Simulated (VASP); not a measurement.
Crystal: PbS2.

```xyz
3
Lattice="1.9099 1.1027 5.8974 -1.9099 1.1027 5.8974 0.0000 -2.2053 5.8974" Properties=species:S:1:pos:R:3 pbc="T T T"
Pb    0.0000    0.0000    0.0000
S     0.0000    0.0000    4.3743
S     0.0000    0.0000   13.3179
```

Base run:

| Quantity | Value |
| --- | --- |
| Program | VASP 6.6.1 |
| Functional | PBEsol |
| Potentials or basis | VASP PAW PBE potentials, release 64 (Pb_d, S) |
| Cutoff | 500 eV |
| k mesh | 6 × 6 × 6 |
| Occupations | tetrahedron |
| Spin | no spin polarisation |

Its results: band gap on the k mesh 0.06 eV (least direct gap 0.27 eV); pressure -0.2 GPa; largest force 0.027 eV/Å.

Task: The run is repeated on the same cell with these changes: k mesh from 6 × 6 × 6 to 2 × 2 × 2; occupations from tetrahedron to fermi-dirac, width 0.02 eV. What comes out?

Result: Band gap on the k mesh 0.27 eV (least direct gap 0.31 eV); pressure 4.6 GPa; largest force 0.279 eV/Å.

Caveats: some runs use coarse meshes; the PAW data sets were made with another functional, which shifts forces and pressure a little; spin-orbit coupling is left out, which moves the levels of the heavy elements.

A k mesh can miss the band edges.

Of two timed runs behind this (PBEsol single point; inputs of 3 atoms), the shorter took 26 s of wall time and the longer 55 s, on one MPI rank of Intel Xeon 8481C. Launch command: `mpirun -np 1 vasp_std > vasp.out`. The hosts were shared, so the times are rough.
